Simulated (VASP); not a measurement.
# Cs2Au (P1) in VASP: single point with PBE

Aim: the single point of Cs2Au with PBE.

Everything below comes from runs of VASP 6.6.1. Logs are shortened: lines on timing, memory, paths and dates and some standing lists are left out, and cuts for length are marked.

### Step 1. The cell of the first run

The typed cell holds 6 atoms: a = 5.271 Å, b = 8.959 Å, c = 9.084 Å, α = 88.64°, β = 89.94°, γ = 90.09°.

### Step 2. Single point, PBE

INCAR

```
  PREC = Accurate
  ENCUT = 520
  EDIFF = 1E-6
  ISMEAR = 0
  SIGMA = 0.2
  LREAL = False
  LASPH = True
  NELM = 100
  ALGO = Fast
  ISIF = 2
  LWAVE = False
  LCHARG = False
  GGA = PE
  NBANDS = 38
```

KPOINTS

```
regular mesh
0
Gamma
  4 4 4
```

POSCAR

```
Cs2Au
1.0
   -5.2707693978     -0.0023457674      0.0043210763
    0.0074816571     -0.1040968224     -8.9579343094
   -0.0061337267     -9.0836995684     -0.1098711421
Cs Au
4 2
Direct
    0.9999102530      0.7757118456      0.6708175885
    0.4985094201      0.7746639891      0.1713989288
    0.5004327568      0.2247323329      0.8284253469
    1.0010469661      0.2248715091      0.3293677199
   -0.0008261714      0.9995857367      1.0001710903
    0.5009267754      1.0004345866      0.4998193256
```

Potentials or basis: VASP PAW PBE potentials, release 64 (Cs_sv, Au).

Launch:

```sh
$ cat potpaw_PBE.64/Cs_sv/POTCAR potpaw_PBE.64/Au/POTCAR > POTCAR
$ mpirun -np 1 vasp_std > vasp.out
```

OUTCAR:

```text
PREC = Accurate
   ENCUT = 520
   EDIFF = 1E-6
   ISMEAR = 0
   LREAL = False
   LASPH = True
   NELM = 100
   ISIF = 2
   GGA = PE

 ion  position               nearest neighbor table
   1  1.000  0.776  0.671-
   2  0.499  0.775  0.171-
   3  0.500  0.225  0.828-
   4  0.001  0.225  0.329-
   5  0.999  1.000  0.000-
   6  0.501  0.000  0.500-

  LATTYP: Found a triclinic cell.
 ALAT       =    10.3865642921
 B/A-ratio  =     0.5074605560
 C/A-ratio  =     0.8746266646
 COS(alpha) =     0.0011102996
 COS(beta)  =     0.0210154457
 COS(gamma) =     0.5060376403

  Lattice vectors:

 A1 = (   5.2632877407,   0.1064425898,   8.9536132331)
 A2 = (   5.2707693978,   0.0023457674,  -0.0043210763)
 A3 = (   0.0061337267,   9.0836995684,   0.1098711421)

Analysis of symmetry for initial positions (statically):
=====================================================================
 Subroutine PRICEL returns:
 Original cell was already a primitive cell.

 Routine SETGRP: Setting up the symmetry group for a
 triclinic supercell.

 Subroutine GETGRP returns: Found  1 space group operations
 (whereof  1 operations were pure point group operations)
 out of a pool of  2 trial point group operations.

The static configuration has the point symmetry C_1 .

Analysis of symmetry for dynamics (positions and initial velocities):
=====================================================================
 Subroutine PRICEL returns:
 Original cell was already a primitive cell.

 Routine SETGRP: Setting up the symmetry group for a
 triclinic supercell.

 Subroutine GETGRP returns: Found  1 space group operations
 (whereof  1 operations were pure point group operations)
 out of a pool of  2 trial point group operations.

The dynamic configuration has the point symmetry C_1 .

 Subroutine INISYM returns: Found  1 space group operations
 (whereof  1 operations are pure point group operations),
 and found     1 'primitive' translations

----------------------------------------------------------------------------------------

                                     Primitive cell

  volume of cell :     428.8280

  direct lattice vectors                    reciprocal lattice vectors
    -5.270769398 -0.002345767  0.004321076    -0.189725811  0.000130046 -0.000159970
     0.007481657 -0.104096822 -8.957934309    -0.000092133  0.001350499 -0.111648650
    -0.006133727 -9.083699568 -0.109871142     0.000050050 -0.110102814  0.001279506

  length of vectors
     5.270771691  8.958542248  9.084366084     0.189725923  0.111656855  0.110110260

  position of ions in fractional coordinates (direct lattice)
     0.999910253  0.775711846  0.670817589
     0.498509420  0.774663989  0.171398929
     0.500432757  0.224732333  0.828425347
     0.001046966  0.224871509  0.329367720
     0.999173829  0.999585737  0.000171090
     0.500926775  0.000434587  0.499819326

  ion indices of the primitive-cell ions
   primitive index   ion index
                 1           1
                 2           2
                 3           3
                 4           4
                 5           5
                 6           6

----------------------------------------------------------------------------------------

 KPOINTS: regular mesh

Automatic generation of k-mesh.
 Grid dimensions read from file:
 generate k-points for:    4    4    4

 Generating k-lattice:

  Cartesian coordinates                     Fractional coordinates (reciprocal lattice)
    -0.047431453  0.000032512 -0.000039993     0.250000000 -0.000000000 -0.000000000
    -0.000023033  0.000337625 -0.027912162     0.000000000  0.250000000  0.000000000
     0.000012513 -0.027525704  0.000319876     0.000000000  0.000000000  0.250000000

  Length of vectors
     0.047431481  0.027914214  0.027527565

  Shift w.r.t. Gamma in fractional coordinates (k-lattice)
     0.000000000  0.000000000  0.000000000

 Subroutine IBZKPT returns following result:
 ===========================================

 Found     36 irreducible k-points:

 Following reciprocal coordinates:
            Coordinates               Weight
  0.000000  0.000000  0.000000      1.000000
  0.250000 -0.000000  0.000000      2.000000
  0.500000 -0.000000  0.000000      1.000000
 -0.000000  0.250000 -0.000000      2.000000
  0.250000  0.250000 -0.000000      2.000000
  0.500000  0.250000 -0.000000      2.000000
[... 16 lines left out ...]
  0.000000 -0.250000  0.250000      2.000000
  0.250000 -0.250000  0.250000      2.000000
 [... further k-points ...]
   k-points           NKPTS =     36   k-points in BZ     NKDIM =     36   number of bands    NBANDS=     38
   number of dos      NEDOS =    301   number of ions     NIONS =      6
   total plane-waves  NPLWV = 196000
   dimension x,y,z NGX =    40 NGY =   70 NGZ =   70
   dimension x,y,z NGXF=    80 NGYF=  140 NGZF=  140
   ions per type =               4   2
   NGX,Y,Z   is equivalent  to a cutoff of  12.62, 12.99, 12.81 a.u.
   NGXF,Y,Z  is equivalent  to a cutoff of  25.23, 25.98, 25.62 a.u.
 SYSTEM =  unknown system
   PREC   = accura    normal or accurate (medium, high low for compatibility)
   ISTART =      0    job   : 0-new  1-cont  2-samecut
   ICHARG =      2    charge: 1-file 2-atom 10-const
   ISPIN  =      1    spin polarized calculation?
   LNONCOLLINEAR =      F non collinear calculations
   LSORBIT =      F    spin-orbit coupling
   LASPH  =      T    aspherical Exc in radial PAW
   ENCUT  =  520.0 eV  38.22 Ry    6.18 a.u.   9.80 16.66 16.89*2*pi/ulx,y,z
   NELM   =    100;   NELMIN=  2; NELMDL= -5     # of ELM steps
   EDIFF  = 0.1E-05   stopping-criterion for ELM
   LREAL  =      F    real-space projection
   EDIFFG = 0.1E-04   stopping-criterion for IOM
   NSW    =      0    number of steps for IOM
   IBRION =     -1    ionic relax: 0-MD 1-quasi-New 2-CG
   NFREE  =      0    steps in history (QN), initial steepest desc. (CG)
   ISIF   =      2    stress and relaxation
   ISYM   =      2    0-nonsym 1-usesym 2-fastsym
   POTIM  = 0.5000    time-step for ionic-motion
   TEBEG  =    0.0;   TEEND  =   0.0 temperature during run
   PSTRESS=    0.0 pullay stress
   NELECT =      58.0000    total number of electrons
   NUPDOWN=      -1.0000    fix difference up-down
   EMIN   =  10.00;   EMAX   =-10.00  energy-range for DOS
   EFERMI =   0.00;   METHOD = LEGACY
   ISMEAR =     0;   SIGMA  =   0.20  broadening in eV -4-tet -1-fermi 0-gaus
   EFERMI_NEDOS =   21; number of points for ismear=-14 and -15
   IALGO  =     68    algorithm
   IMIX   =      4    mixing-type and parameters
     AMIX     =   0.40;   BMIX     =  1.00
     AMIX_MAG =   1.60;   BMIX_MAG =  1.00
  volume/ion in A,a.u.               =      71.47       482.31
  Fermi-wavevector in a.u.,A,eV,Ry     =   0.840343  1.588017  9.608106  0.706176
  Thomas-Fermi vector in A             =   1.954709
   LORBIT       =      0    0 simple, 1 ext, 2 COOP (PROOUT), +10 PAW based schemes
   GGA     = PE    functional components
   LHFCALC =     F    Hartree Fock is set to
   AEXX    =    0.0000 exact exchange contribution
   IVDW    =     0    specifies the selected vdW correction
   LEPSILON=     F    determine dielectric tensor
   LRPA    =     F    only Hartree local field effects (RPA)
 non-spin polarized calculation
 RMM-DIIS sequential band-by-band and
 Gauss-broadening in eV      SIGMA  =   0.20
  energy-cutoff  :      520.00
  volume of cell :      428.83
 maximum number of plane-waves:     11575
   NGX = 19   NGY = 33   NGZ = 33

 number of electron      57.9999991 magnetization

 Free energy of the ion-electron system (eV)
  ---------------------------------------------------
  ext. energy  EPLUGINS =         0.00000000
  ---------------------------------------------------
  free energy    TOTEN  =       -11.28410093 eV

  energy without entropy =      -11.17991172  energy(sigma->0) =      -11.23200632

 E-fermi :   1.2741     XC(G=0):  -6.2458

 val. band max:        1.2591877828   @ k =   0.5000   0.0000   0.5000
 cond. band min:       1.2828141620   @ k =   0.5000   0.2500   0.5000
 fundamental gap:      0.0236263792
 Fermi energy:         1.2741389467

 k-point     1 :       0.0000    0.0000    0.0000
  band No.  band energies     occupation
      1     -22.0825      2.00000
      2     -22.0715      2.00000
      3     -22.0698      2.00000
      4     -22.0674      2.00000
      5      -9.0666      2.00000
      6      -9.0638      2.00000
[... 30 lines left out ...]
     37       3.2239      0.00000
     38       3.2612      0.00000

 k-point     2 :       0.2500   -0.0000    0.0000
  band No.  band energies     occupation
      1     -22.0783      2.00000
      2     -22.0699      2.00000
      3     -22.0682      2.00000
      4     -22.0675      2.00000
      5      -9.0377      2.00000
      6      -9.0322      2.00000
[... 30 lines left out ...]
     37       3.0013      0.00000
     38       3.2738      0.00000

 k-point     3 :       0.5000   -0.0000    0.0000
  band No.  band energies     occupation
      1     -22.0717      2.00000
      2     -22.0702      2.00000
      3     -22.0683      2.00000
      4     -22.0666      2.00000
      5      -9.0278      2.00000
      6      -9.0272      2.00000
[... 30 lines left out ...]
     37       3.0079      0.00000
     38       3.0217      0.00000

 k-point     4 :      -0.0000    0.2500   -0.0000
  band No.  band energies     occupation
      1     -22.0818      2.00000
      2     -22.0718      2.00000
      3     -22.0698      2.00000
      4     -22.0677      2.00000
      5      -9.0677      2.00000
      6      -9.0481      2.00000
[... 30 lines left out ...]
     37       3.2347      0.00000
     38       3.3036      0.00000
[... 703 lines left out ...]
      4     -22.0677      2.00000
      5      -9.0352      2.00000
      6      -9.0211      2.00000
[... 30 lines left out ...]
     37       3.3502      0.00000
     38       3.5757      0.00000

 k-point    23 :       0.0000   -0.2500    0.2500
  band No.  band energies     occupation
      1     -22.0803      2.00000
      2     -22.0727      2.00000
      3     -22.0705      2.00000
      4     -22.0677      2.00000
      5      -9.0526      2.00000
      6      -9.0383      2.00000
[... 30 lines left out ...]
     37       3.3032      0.00000
     38       3.5715      0.00000

 k-point    24 :       0.2500   -0.2500    0.2500
  band No.  band energies     occupation
      1     -22.0767      2.00000
      2     -22.0710      2.00000
      3     -22.0690      2.00000
      4     -22.0673      2.00000
      5      -9.0339      2.00000
      6      -9.0298      2.00000
[... 30 lines left out ...]
     37       3.2786      0.00000
     38       3.3925      0.00000

 [... further k-points ...]

------------------------ aborting loop because EDIFF is reached ----------------------------------------

  FORCE on cell =-STRESS in cart. coord.  units (eV):
  Direction    XX          YY          ZZ          XY          YZ          ZX
  --------------------------------------------------------------------------------------
  -------------------------------------------------------------------------------------
  Total       -0.0596585     -0.0343561     -0.1117050     -0.0081696     -0.0131275      0.0037859
  in kB       -0.2228946     -0.1283605     -0.4173497     -0.0305232     -0.0490468      0.0141449
  external PRESSURE =      -0.2562016 kB  Pullay stress =       0.0000000 kB

 VOLUME and BASIS-vectors are now :
 -----------------------------------------------------------------------------
  energy-cutoff  :      520.00
  volume of cell :      428.83
      direct lattice vectors                 reciprocal lattice vectors
    -5.270769398 -0.002345767  0.004321076    -0.189725811  0.000130046 -0.000159970
     0.007481657 -0.104096822 -8.957934309    -0.000092133  0.001350499 -0.111648650
    -0.006133727 -9.083699568 -0.109871142     0.000050050 -0.110102814  0.001279506

 POSITION                                       TOTAL-FORCE (eV/Angst)
 -----------------------------------------------------------------------------------
     -5.26861     -6.17660     -7.01816         0.000358     -0.002034      0.000312
     -2.62278     -1.63875     -6.95607        -0.000283      0.001795     -0.004789
     -2.64107     -7.54973     -2.10200         0.000463     -0.006218      0.002716
     -0.00586     -3.01529     -2.05057        -0.001344      0.006552      0.001467
     -5.25894     -0.10795     -8.94992        -0.001732     -0.000184     -0.002765
     -2.64333     -4.54143     -0.05664         0.002538      0.000089      0.003059
 -----------------------------------------------------------------------------------
    total drift:                                0.000017     -0.000006     -0.000001

  FREE ENERGIE OF THE ION-ELECTRON SYSTEM (eV)
  ---------------------------------------------------
  free  energy   TOTEN  =       -11.2841009255 eV

  energy  without entropy=      -11.1799117187  energy(sigma->0) =      -11.23200632
```

Run time: 16 min. Hardware: 1 thread of Intel Xeon Platinum 8488C (Sapphire Rapids), shared host; peak memory 0.77 GiB.

What came out:

| Item | Value |
| --- | --- |
| Free energy | -11.2841 eV |
| Pressure | 0.0 GPa |
| Largest force | 0.007 eV/Å |
| Band gap on the k mesh | zero (bands 29 and 30 overlap by 0.75 eV) |

Forces on the atoms (eV/Å):
```
Cs   0.000 -0.002  0.000
Cs   0.000  0.002 -0.005
Cs   0.000 -0.006  0.003
Cs  -0.001  0.007  0.001
Au  -0.002  0.000 -0.003
Au   0.003  0.000  0.003
```

Caveat: spin-orbit coupling is left out, which moves the levels of the heavy elements.

The gap in the log of VASP goes by the Fermi energy; the results here count the filled bands.